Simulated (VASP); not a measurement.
# CuI (F-43m) in VASP: further runs

Runs on CuI. Level: r2SCAN. Tasks: single point, relaxation of cell and atoms.

Program: VASP 6.6.1. These are calculated values, not measurements. Logs are shortened: lines on timing, memory, paths and dates and some standing lists are left out, and cuts for length are marked.

## Step 1: The cell of the first run

It takes space group F-43m (No. 216, cubic). Conventional cell: a = 6.127 Å, b = 6.127 Å, c = 6.127 Å, α = 90.00°, β = 90.00°, γ = 90.00°. Cu (site symmetry -43m) has 4 I at 2.65 Å within 3.5 Å. Within 3.5 Å of I (site symmetry -43m) lie 4 Cu at 2.65 Å.

## Step 2: Single point, r2SCAN

POSCAR

```
CuI
1.0
    3.0634069117      3.0634069117      0.0000000000
   -3.0634069117      3.0634069117      0.0000000000
    0.0000000000      3.0634069117      3.0634069117
Cu I
1 1
Direct
    0.7500000000      0.2500000000      0.5000000000
    0.0000000000      0.0000000000      0.0000000000
```

INCAR.step1

```
SYSTEM = CuI
PREC = Accurate ; ENCUT = 520
ISMEAR = 0 ; SIGMA = 0.01
LREAL = .FALSE. ; LASPH = .TRUE.
NELM = 60 ; NBANDS = 16
GGA = PE ; ALGO = Normal
EDIFF = 1E-4 ; LWAVE = .TRUE.
LCHARG = .FALSE.
```

INCAR.step2

```
SYSTEM = CuI
PREC = Accurate ; ENCUT = 520
EDIFF = 1E-6 ; ISMEAR = 0
SIGMA = 0.01 ; LREAL = .FALSE.
LASPH = .TRUE. ; NELM = 60
ALGO = Normal ; ISIF = 2
LWAVE = .FALSE. ; LCHARG = .FALSE.
METAGGA = R2SCAN ; LMIXTAU = .TRUE.
NBANDS = 16 ; ISTART = 1
```

KPOINTS

```
regular mesh
0
G
  6 6 6
  0 0 0
```

Potentials or basis: VASP PAW PBE potentials, release 64 (Cu, I).

Launch:

```sh
$ cat potpaw_PBE.64/Cu/POTCAR potpaw_PBE.64/I/POTCAR > POTCAR
$ cp INCAR.step1 INCAR
$ mpirun -np 1 vasp_std > vasp.out
$ cp INCAR.step2 INCAR
$ mpirun -np 1 vasp_std > vasp.out
```

OUTCAR:

```text
SYSTEM = CuI
   PREC = Accurate
   ENCUT = 520
   EDIFF = 1E-6
   ISMEAR = 0
   LREAL = .FALSE.
   LASPH = .TRUE.
   NELM = 60
   ISIF = 2
   METAGGA = R2SCAN
   ISTART = 1

 ion  position               nearest neighbor table
   1  0.750  0.250  0.500-   2 2.65   2 2.65   2 2.65   2 2.65
   2  0.000  0.000  0.000-   1 2.65   1 2.65   1 2.65   1 2.65

  LATTYP: Found a face centered cubic cell.
 ALAT       =     6.1268138234

  Lattice vectors:

 A1 = (   0.0000000000,   3.0634069117,   3.0634069117)
 A2 = (   3.0634069117,   0.0000000000,   3.0634069117)
 A3 = (   3.0634069117,   3.0634069117,   0.0000000000)

Analysis of symmetry for initial positions (statically):
=====================================================================
 Subroutine PRICEL returns:
 Original cell was already a primitive cell.

 Routine SETGRP: Setting up the symmetry group for a
 face centered cubic supercell.

 Subroutine GETGRP returns: Found 24 space group operations
 (whereof 24 operations were pure point group operations)
 out of a pool of 48 trial point group operations.

The static configuration has the point symmetry T_d .

Analysis of symmetry for dynamics (positions and initial velocities):
=====================================================================
 Subroutine PRICEL returns:
 Original cell was already a primitive cell.

 Routine SETGRP: Setting up the symmetry group for a
 face centered cubic supercell.

 Subroutine GETGRP returns: Found 24 space group operations
 (whereof 24 operations were pure point group operations)
 out of a pool of 48 trial point group operations.

The dynamic configuration has the point symmetry T_d .

 Subroutine INISYM returns: Found 24 space group operations
 (whereof 24 operations are pure point group operations),
 and found     1 'primitive' translations

----------------------------------------------------------------------------------------

                                     Primitive cell

  volume of cell :      57.4969

  direct lattice vectors                    reciprocal lattice vectors
     3.063406912  3.063406912  0.000000000     0.163216972  0.163216972 -0.163216972
    -3.063406912  3.063406912  0.000000000    -0.163216972  0.163216972 -0.163216972
     0.000000000  3.063406912  3.063406912     0.000000000  0.000000000  0.326433944

  length of vectors
     4.332311602  4.332311602  4.332311602     0.282700088  0.282700088  0.326433944

  position of ions in fractional coordinates (direct lattice)
     0.750000000  0.250000000  0.500000000
     0.000000000  0.000000000  0.000000000

  ion indices of the primitive-cell ions
   primitive index   ion index
                 1           1
                 2           2

----------------------------------------------------------------------------------------

 KPOINTS: regular mesh

Automatic generation of k-mesh.
 Grid dimensions read from file:
 generate k-points for:    6    6    6

 Generating k-lattice:

  Cartesian coordinates                     Fractional coordinates (reciprocal lattice)
     0.027202829  0.027202829 -0.027202829     0.166666667  0.000000000  0.000000000
    -0.027202829  0.027202829 -0.027202829     0.000000000  0.166666667  0.000000000
     0.000000000  0.000000000  0.054405657     0.000000000  0.000000000  0.166666667

  Length of vectors
     0.047116681  0.047116681  0.054405657

  Shift w.r.t. Gamma in fractional coordinates (k-lattice)
     0.000000000  0.000000000  0.000000000

 Subroutine IBZKPT returns following result:
 ===========================================

 Found     16 irreducible k-points:

 Following reciprocal coordinates:
            Coordinates               Weight
  0.000000  0.000000  0.000000      1.000000
  0.166667  0.000000  0.000000      8.000000
  0.333333  0.000000  0.000000      8.000000
  0.500000  0.000000  0.000000      4.000000
  0.166667  0.166667  0.000000     12.000000
  0.333333  0.166667  0.000000     24.000000
[... 8 lines left out ...]
  0.500000  0.333333  0.166667     24.000000
  0.500000  0.500000  0.166667     12.000000
   k-points           NKPTS =     16   k-points in BZ     NKDIM =     16   number of bands    NBANDS=     16
   number of dos      NEDOS =    301   number of ions     NIONS =      2
   total plane-waves  NPLWV =  32768
   dimension x,y,z NGX =    32 NGY =   32 NGZ =   32
   dimension x,y,z NGXF=    64 NGYF=   64 NGZF=   64
   ions per type =               1   1
   NGX,Y,Z   is equivalent  to a cutoff of  12.28, 12.28, 12.28 a.u.
   NGXF,Y,Z  is equivalent  to a cutoff of  24.56, 24.56, 24.56 a.u.
 SYSTEM =  CuI
   PREC   = accura    normal or accurate (medium, high low for compatibility)
   ISTART =      1    job   : 0-new  1-cont  2-samecut
   ICHARG =      0    charge: 1-file 2-atom 10-const
   ISPIN  =      1    spin polarized calculation?
   LNONCOLLINEAR =      F non collinear calculations
   LSORBIT =      F    spin-orbit coupling
   LASPH  =      T    aspherical Exc in radial PAW
   ENCUT  =  520.0 eV  38.22 Ry    6.18 a.u.   8.06  8.06  8.06*2*pi/ulx,y,z
   NELM   =     60;   NELMIN=  2; NELMDL=  0     # of ELM steps
   EDIFF  = 0.1E-05   stopping-criterion for ELM
   LREAL  =      F    real-space projection
   EDIFFG = 0.1E-04   stopping-criterion for IOM
   NSW    =      0    number of steps for IOM
   IBRION =     -1    ionic relax: 0-MD 1-quasi-New 2-CG
   NFREE  =      0    steps in history (QN), initial steepest desc. (CG)
   ISIF   =      2    stress and relaxation
   ISYM   =      2    0-nonsym 1-usesym 2-fastsym
   POTIM  = 0.5000    time-step for ionic-motion
   TEBEG  =    0.0;   TEEND  =   0.0 temperature during run
   PSTRESS=    0.0 pullay stress
   NELECT =      18.0000    total number of electrons
   NUPDOWN=      -1.0000    fix difference up-down
   EMIN   =  10.00;   EMAX   =-10.00  energy-range for DOS
   EFERMI =   0.00;   METHOD = LEGACY
   ISMEAR =     0;   SIGMA  =   0.01  broadening in eV -4-tet -1-fermi 0-gaus
   EFERMI_NEDOS =   21; number of points for ismear=-14 and -15
   IALGO  =     38    algorithm
   IMIX   =      4    mixing-type and parameters
     AMIX     =   0.40;   BMIX     =  1.00
     AMIX_MAG =   1.60;   BMIX_MAG =  1.00
  volume/ion in A,a.u.               =      28.75       194.00
  Fermi-wavevector in a.u.,A,eV,Ry     =   1.111606  2.100631 16.812290  1.235668
  Thomas-Fermi vector in A             =   2.248171
   LORBIT       =      0    0 simple, 1 ext, 2 COOP (PROOUT), +10 PAW based schemes
   METAGGA = R2SCAN    functional components
   LHFCALC =     F    Hartree Fock is set to
   AEXX    =    0.0000 exact exchange contribution
   IVDW    =     0    specifies the selected vdW correction
   LEPSILON=     F    determine dielectric tensor
   LRPA    =     F    only Hartree local field effects (RPA)
 non-spin polarized calculation
 Gauss-broadening in eV      SIGMA  =   0.01
  energy-cutoff  :      520.00
  volume of cell :       57.50
 maximum number of plane-waves:      1572
   NGX = 17   NGY = 17   NGZ = 17

 number of electron      17.9999999 magnetization

 Free energy of the ion-electron system (eV)
  ---------------------------------------------------
  ext. energy  EPLUGINS =         0.00000000
  ---------------------------------------------------
  free energy    TOTEN  =       -35.77556500 eV

  energy without entropy =      -35.77556500  energy(sigma->0) =      -35.77556500

 E-fermi :   4.0277     XC(G=0):  -9.2953

 val. band max:        3.9258726052   @ k =   0.0000   0.0000   0.0000
 cond. band min:       5.4513449700   @ k =   0.0000   0.0000   0.0000
 fundamental gap:      1.5254723648
 Fermi energy:         4.0276599428

 k-point     1 :       0.0000    0.0000    0.0000
  band No.  band energies     occupation
      1     -10.4322      2.00000
      2       0.2651      2.00000
      3       0.2652      2.00000
      4       0.2652      2.00000
      5       2.2192      2.00000
      6       2.2193      2.00000
[... 8 lines left out ...]
     15      13.8621      0.00000
     16      13.8621      0.00000

 k-point     2 :       0.1667    0.0000    0.0000
  band No.  band energies     occupation
      1     -10.3106      2.00000
      2      -0.2383      2.00000
      3       0.2707      2.00000
      4       0.2708      2.00000
      5       2.2109      2.00000
      6       2.2110      2.00000
[... 8 lines left out ...]
     15      13.0321      0.00000
     16      13.4892      0.00000

 k-point     3 :       0.3333    0.0000    0.0000
  band No.  band energies     occupation
      1     -10.0450      2.00000
      2      -1.2073      2.00000
      3       0.2760      2.00000
      4       0.2761      2.00000
      5       2.2210      2.00000
      6       2.2211      2.00000
[... 8 lines left out ...]
     15      13.5389      0.00000
     16      13.5390      0.00000

 k-point     4 :       0.5000    0.0000    0.0000
  band No.  band energies     occupation
      1      -9.8986      2.00000
      2      -1.6720      2.00000
      3       0.2753      2.00000
      4       0.2754      2.00000
      5       2.2455      2.00000
      6       2.2456      2.00000
[... 8 lines left out ...]
     15      15.2123      0.00000
     16      15.2124      0.00000
[... 172 lines left out ...]
 k-point    14 :       0.3333    0.3333    0.1667
  band No.  band energies     occupation
      1      -9.8622      2.00000
      2      -1.2206      2.00000
      3      -0.2378      2.00000
      4       0.1932      2.00000
      5       2.1594      2.00000
      6       2.2330      2.00000
[... 8 lines left out ...]
     15      15.3607      0.00000
     16      16.3853      0.00000

 k-point    15 :       0.5000    0.3333    0.1667
  band No.  band energies     occupation
      1      -9.7622      2.00000
      2      -1.2708      2.00000
      3      -0.5267      2.00000
      4       0.1469      2.00000
      5       2.1233      2.00000
      6       2.2182      2.00000
[... 8 lines left out ...]
     15      15.5061      0.00000
     16      16.1150      0.00000

 k-point    16 :       0.5000    0.5000    0.1667
  band No.  band energies     occupation
      1      -9.7152      2.00000
      2      -1.3654      2.00000
      3      -0.3922      2.00000
      4       0.0440      2.00000
      5       2.1695      2.00000
      6       2.1724      2.00000
[... 8 lines left out ...]
     15      15.8150      0.00000
     16      16.4542      0.00000

------------------------ aborting loop because EDIFF is reached ----------------------------------------

  FORCE on cell =-STRESS in cart. coord.  units (eV):
  Direction    XX          YY          ZZ          XY          YZ          ZX
  --------------------------------------------------------------------------------------
  -------------------------------------------------------------------------------------
  Total       -0.7190743     -0.7190743     -0.7190743      0.0000000     -0.0000000      0.0000000
  in kB      -20.0373501    -20.0373501    -20.0373501      0.0000000     -0.0000000      0.0000000
  external PRESSURE =     -20.0373501 kB  Pullay stress =       0.0000000 kB

 VOLUME and BASIS-vectors are now :
 -----------------------------------------------------------------------------
  energy-cutoff  :      520.00
  volume of cell :       57.50
      direct lattice vectors                 reciprocal lattice vectors
     3.063406912  3.063406912  0.000000000     0.163216972  0.163216972 -0.163216972
    -3.063406912  3.063406912  0.000000000    -0.163216972  0.163216972 -0.163216972
     0.000000000  3.063406912  3.063406912     0.000000000  0.000000000  0.326433944

 POSITION                                       TOTAL-FORCE (eV/Angst)
 -----------------------------------------------------------------------------------
      1.53170      4.59511      1.53170        -0.000000      0.000000     -0.000000
      0.00000      0.00000      0.00000         0.000000     -0.000000      0.000000
 -----------------------------------------------------------------------------------
    total drift:                                0.000008     -0.000000     -0.000000

  FREE ENERGIE OF THE ION-ELECTRON SYSTEM (eV)
  ---------------------------------------------------
  free  energy   TOTEN  =       -35.7755650008 eV

  energy  without entropy=      -35.7755650008  energy(sigma->0) =      -35.77556500
```

Run time: 58 s. Hardware: 1 thread of Intel Xeon 8481C, shared host; peak memory 0.19 GiB.

Results:

| Quantity | Value |
| --- | --- |
| Free energy | -35.7756 eV |
| Pressure | -2.0 GPa |
| Band gap on the k mesh | 1.53 eV |

Caveat: the PAW data sets were made with another functional, which shifts forces and pressure a little; spin-orbit coupling is left out, which moves the levels of the heavy elements.

[end of part 1 of 2]
